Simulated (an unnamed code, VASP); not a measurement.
# Two plane-wave programs on MgGeSb2

```
Mg Ge Sb
1.0
     2.19116    1.26507    7.22082
    -2.19116    1.26507    7.22082
     0.00000   -2.53014    7.22082
Mg Ge Sb
1 1 2
Direct
  0.00585 0.00585 0.00585
  0.49325 0.49325 0.49325
  0.37635 0.37635 0.37635
  0.87455 0.87455 0.87455
```

Alike in both runs: task single point; functional r2SCAN; k mesh 6 × 6 × 6; occupations fermi-dirac, width 0.02 eV; no spin polarisation.

|  | VASP | unnamed code |
| --- | --- | --- |
| version | VASP 6.6.1 | unnamed code |
| potentials or method | VASP PAW PBE potentials, release 64 (Mg, Ge_d, Sb) | plane waves, PAW |
| plane-wave cutoff (eV) | 660 | 500 |
| valence electrons in the cell | 26 | 54 |

|  | VASP | unnamed code | unnamed code less VASP |
| --- | --- | --- | --- |
| pressure (GPa) | 3.1 | 3.0 | -0.09 |
| traceless stress, the component that is largest in VASP (GPa) | 0.20 | 0.15 | -0.055 |
| rms of the force components (eV/Å) | 0.092 | 0.075 | -0.0173 |

VASP's potentials were made for PBE, not for r2SCAN. Atom by atom the forces differ by 0.018 eV/Å (rms over components). VASP's potentials hold 26 valence electrons a cell and the unnamed code's 54, so a difference there can come from the potentials and not from the codes.

Neither program's run includes spin-orbit coupling.

How long it took:

- unnamed code: 16 s of wall time on 2 threads of an Arm Neoverse V1, started by `dft run input.yaml --threads 2 --pin off --max-ram 2764MiB --backend cpu --events-out ev --progress --plain --runs-dir out`.

Each time is that of a single run on a host shared with other jobs, which can slow it. A time includes anything else that the run computed. The unnamed code was a development build. These times show the scale of the cost.
